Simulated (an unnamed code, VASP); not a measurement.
# Two plane-wave programs on Al3Ru

Contents of INCAR:

```
SYSTEM = Al3Ru
PREC     = Accurate       ! precision mode
ENCUT    = 600            ! plane-wave cutoff, eV
EDIFF    = 1E-6           ! SCF threshold, eV
ISMEAR   = 0              ! smearing method
SIGMA    = 0.1            ! smearing width, eV
LREAL    = .False.        ! projectors in reciprocal space
LASPH    = .True.         ! aspherical terms in the spheres
NELM     = 60             ! most SCF steps
ALGO     = Normal         ! electronic algorithm
ISIF     = 3              ! what is computed and relaxed
LWAVE    = .False.        ! write WAVECAR
LCHARG   = .False.        ! write CHGCAR
GGA      = PE             ! functional
IBRION   = 2              ! ionic algorithm
NSW      = 90             ! ionic steps
EDIFFG   = -0.04          ! ionic threshold
```

File KPOINTS:

```
regular mesh
0
Gamma
  4 4 4
  0 0 0
```

The input POSCAR:

```
Al3Ru
1.0
    5.2171375300      0.0000000000      0.0000000000
    0.0000000000      5.2171375300      0.0000000000
    0.0000000000      0.0000000000      5.2171375300
Al Ru
6 2
Direct
    0.5000000000      0.2500000000      0.0000000000
    0.5000000000      0.7500000000      0.0000000000
    0.2500000000      0.0000000000      0.5000000000
    0.7500000000      0.0000000000      0.5000000000
    0.0000000000      0.5000000000      0.2500000000
    0.0000000000      0.5000000000      0.7500000000
    0.5000000000      0.5000000000      0.5000000000
    0.0000000000      0.0000000000      0.0000000000
```

Input for the unnamed code:

```yaml
crystal:
  lattice:
    - [5.21713753, 0.0, 0.0]
    - [0.0, 5.21713753, 0.0]
    - [0.0, 0.0, 5.21713753]
  atoms:
    - { symbol: Al, position: [0.5, 0.25, 0.0] }
    - { symbol: Al, position: [0.5, 0.75, 0.0] }
    - { symbol: Al, position: [0.25, 0.0, 0.5] }
    - { symbol: Al, position: [0.75, 0.0, 0.5] }
    - { symbol: Al, position: [0.0, 0.5, 0.25] }
    - { symbol: Al, position: [0.0, 0.5, 0.75] }
    - { symbol: Ru, position: [0.5, 0.5, 0.5] }
    - { symbol: Ru, position: [0.0, 0.0, 0.0] }
basis:
  ecutwfc: 420
kpoints:
  mp_grid: { grid: [4, 4, 4] }
hamiltonian:
  xc: pbe
scf:
  occupations: { method: gaussian, width: 0.1 }
  lower_state_search: "off"
output:
  forces: true
  stress: true
  eigenvalues: true
relax:
  adjacent_minimum: "off"
  f_tol: 0.04
  max_steps: 70
  cell: { stress_tol: 0.4 }
```

Change from the starting cell: species swapped into the Zr3Au type (Pm-3n, No. 223).

Alike in both runs: task relaxation of cell and atoms; functional PBE; k mesh 4 × 4 × 4; occupations gaussian, width 0.1 eV; no spin polarisation.

|  | VASP | unnamed code |
| --- | --- | --- |
| version | VASP 6.6.1 | unnamed code |
| potentials or method | VASP PAW PBE potentials, release 64 (Al, Ru_pv), cutoff 600 eV | scalar-relativistic, plane waves, PAW |
| valence electrons in the cell | 46 | 50 |

|  | VASP | unnamed code | unnamed code less VASP |
| --- | --- | --- | --- |
| gap on the k mesh at the Fermi level, each at its own relaxed structure (eV) | none | none | - |
| relaxed volume (Å³/atom) | 14.79 | 14.78 | -0.005 |
| relaxed length of the cell vector where the two differ most in proportion (Å) | 4.909 | 4.908 | -0.0006 |

A gap of «none» marks a metal or a gap that the smearing closes. VASP's potentials hold 46 valence electrons a cell and the unnamed code's 50, so a difference there can come from the potentials and not from the codes.

Noted on VASP's run: the volume moved by over 15 %.

Time and hardware:

- unnamed code: 14 s of wall time on 1 thread of an Arm Neoverse V2, started by `dft run input.yaml --threads 1 --pin off --max-ram 2560MiB --backend cpu --events-out ev --progress --plain --runs-dir out`.

Each run was timed once on a host shared with other jobs, which can slow it. The unnamed code's time covers its whole relaxation, of 5 steps. The unnamed code was a development build.
